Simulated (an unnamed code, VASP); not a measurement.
## Two plane-wave programs on Ag

File INCAR:

```
SYSTEM = Ag
ALGO = Normal
EDIFF = 1E-6
ENCUT = 520
ISIF = 2
ISMEAR = 1
LASPH = .TRUE.
LCHARG = .TRUE.
LELF = .TRUE.
LREAL = .FALSE.
LVHAR = .TRUE.
LWAVE = .FALSE.
NBANDS = 12
NELM = 80
PREC = Accurate
SIGMA = 0.6
```

File KPOINTS:

```
k-points
0
G
  13 13 13
  0 0 0
```

Contents of POSCAR:

```
Ag
1.0
    0.0000000000      1.9996579419      1.9996579419
    1.9996579419      0.0000000000      1.9996579419
    1.9996579419      1.9996579419      0.0000000000
Ag
1
Direct
    0.0000000000      0.0000000000      0.0000000000
```

Input for the unnamed code:

```yaml
crystal:
  lattice:
    - [0.0, 1.9996579419, 1.9996579419]
    - [1.9996579419, 0.0, 1.9996579419]
    - [1.9996579419, 1.9996579419, 0.0]
  atoms:
    - { symbol: Ag, position: [0.0, 0.0, 0.0] }
hamiltonian:
  xc: lda
  pseudopotentials:
    kind: paw
    paw:
      Ag: "pseudopotentials/Ag.paw"
basis:
  ecutwfc: 420
  fft_grid_basis: typed
kpoints:
  mp_grid: { grid: [13, 13, 13], shift: [0, 0, 0] }
magnetization:
  spin_polarized: false
scf:
  occupations: { method: cold, width: 0.6 }
  lower_state_search: "off"
output:
  stress: true
```

Alike in both runs: task single point; functional LDA; k mesh 13 × 13 × 13; no spin polarisation.

```csv
,VASP,unnamed code
version,VASP 6.6.1,unnamed code
potentials or method,"VASP PAW LDA potentials, release 64 (Ag), cutoff 520 eV","plane waves (420 eV) with PAW, scalar-relativistic"
occupations,"methfessel-paxton of order 1, width 0.6 eV","cold, width 0.6 eV"
valence electrons in the cell,11,19
```

```csv
,VASP,unnamed code,unnamed code less VASP
pressure (GPa),0.2,0.1,-0.11
```

LDA's correlation is that of Perdew and Zunger in VASP and of Perdew and Wang (1992) in the unnamed code. VASP's potentials hold 11 valence electrons a cell and the unnamed code's 19, so a difference there can come from the potentials and not from the codes.

Time and hardware:

- unnamed code: 0.56 s of wall time on 2 threads of an Intel Xeon 6975P-C (Granite Rapids), started by `dft run input.yaml --threads 2 --pin off --max-ram 5120MiB --backend cpu --events-out ev --progress --plain --runs-dir out`.

Each run was timed once on a host shared with other jobs, which can slow it. A run may also have computed things that aren't shown. The unnamed code was a development build.
